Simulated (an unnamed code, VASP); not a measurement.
Two plane-wave programs on HfN

INCAR

```
SYSTEM = HfN
  PREC = Accurate
  ENCUT = 520
  EDIFF = 1E-6
  ISMEAR = 0
  SIGMA = 0.1
  LREAL = .FALSE.
  LASPH = .TRUE.
  NELM = 100
  ALGO = Fast
  ISIF = 2
  LWAVE = .FALSE.
  LCHARG = .FALSE.
  NBANDS = 23
```

Contents of KPOINTS:

```
regular mesh
0
G
  18 18 8
  0 0 0
```

Contents of POSCAR:

```
HfN
1.0
    3.1593699056      0.0000000000      0.0000000000
   -1.5796849528      2.7360945982      0.0000000000
    0.0000000000      0.0000000000      5.4508227252
Hf N
2 2
Direct
    0.6666666667      0.3333333333      0.7500000000
    0.3333333333      0.6666666667      0.2500000000
    0.0000000000      0.0000000000      0.0000000000
    0.0000000000      0.0000000000      0.5000000000
```

Input for the unnamed code:

```yaml
crystal:
  lattice:
    - [3.1593699056, 0.0, 0.0]
    - [-1.5796849528, 2.7360945982, 0.0]
    - [0.0, 0.0, 5.4508227252]
  atoms:
    - { symbol: Hf, position: [0.6666666667, 0.3333333333, 0.75] }
    - { symbol: Hf, position: [0.3333333333, 0.6666666667, 0.25] }
    - { symbol: "N", position: [0.0, 0.0, 0.0] }
    - { symbol: "N", position: [0.0, 0.0, 0.5] }
basis:
  ecutwfc: 420
kpoints:
  mp_grid: { grid: [18, 18, 8] }
  band_path:
    path:
      - [[0.0, 0.0, 0.0], [0.5, 0.0, 0.0], [0.33333333, 0.33333333, 0.0], [0.0, 0.0, 0.0], [0.0, 0.0, 0.5], [0.5, 0.0, 0.5], [0.33333333, 0.33333333, 0.5], [0.0, 0.0, 0.5]]
      - [[0.5, 0.0, 0.5], [0.5, 0.0, 0.0]]
      - [[0.33333333, 0.33333333, 0.5], [0.33333333, 0.33333333, 0.0]]
    npoints: 14
hamiltonian:
  xc: lda
scf:
  occupations: { method: gaussian, width: 0.1 }
  n_extra_bands: 10
output:
  forces: true
  stress: true
  eigenvalues: true
  populations: true
  dos: { projected: true, de: 0.02, nscf_kmesh: { grid: [27, 27, 12] } }
  bader: true
  write_density: true
  write_potential: true
  elf: true
  volumetric_format: npy
```

Alike in both runs: task single point; functional LDA; k mesh 18 × 18 × 8; occupations gaussian, width 0.1 eV; no spin polarisation.

|  | VASP | unnamed code |
| --- | --- | --- |
| version | VASP 6.6.1 | unnamed code |
| potentials or method | VASP PAW LDA potentials, release 64 (Hf_pv, N) | scalar-relativistic, plane waves, PAW |
| plane-wave cutoff (eV) | 520 | 420 |
| valence electrons in the cell | 30 | 62 |

```csv
,VASP,unnamed code,unnamed code less VASP
gap on the k mesh at the Fermi level (eV),none,none,-
pressure (GPa),-15.6,-14.4,+1.18
"traceless stress, the component that is largest in VASP (GPa)",-0.19,-0.22,-0.031
```

LDA's correlation is that of Perdew and Zunger in VASP and of Perdew and Wang (1992) in the unnamed code. A gap of «none» marks a metal or a gap that the smearing closes. VASP's potentials hold 30 valence electrons a cell and the unnamed code's 62, so a difference there can come from the potentials and not from the codes.

Spin-orbit coupling is off throughout.

Time and hardware:

|  | unnamed code | VASP |
| --- | --- | --- |
| wall time | 71 s | not given |
| run on | 1 thread | 1 core |
| processor | Arm Neoverse V2 | virtual AMD Turin |
| launch command | `dft run input.yaml --threads 1 --pin off --max-ram 2560MiB --backend cpu --events-out ev --progress --plain --runs-dir out` | `mpirun -np 1 vasp_std > vasp.out` |

Each time is that of a single run on a host shared with other jobs, which can slow it. A time includes anything else that the run computed. The unnamed code was a development build.
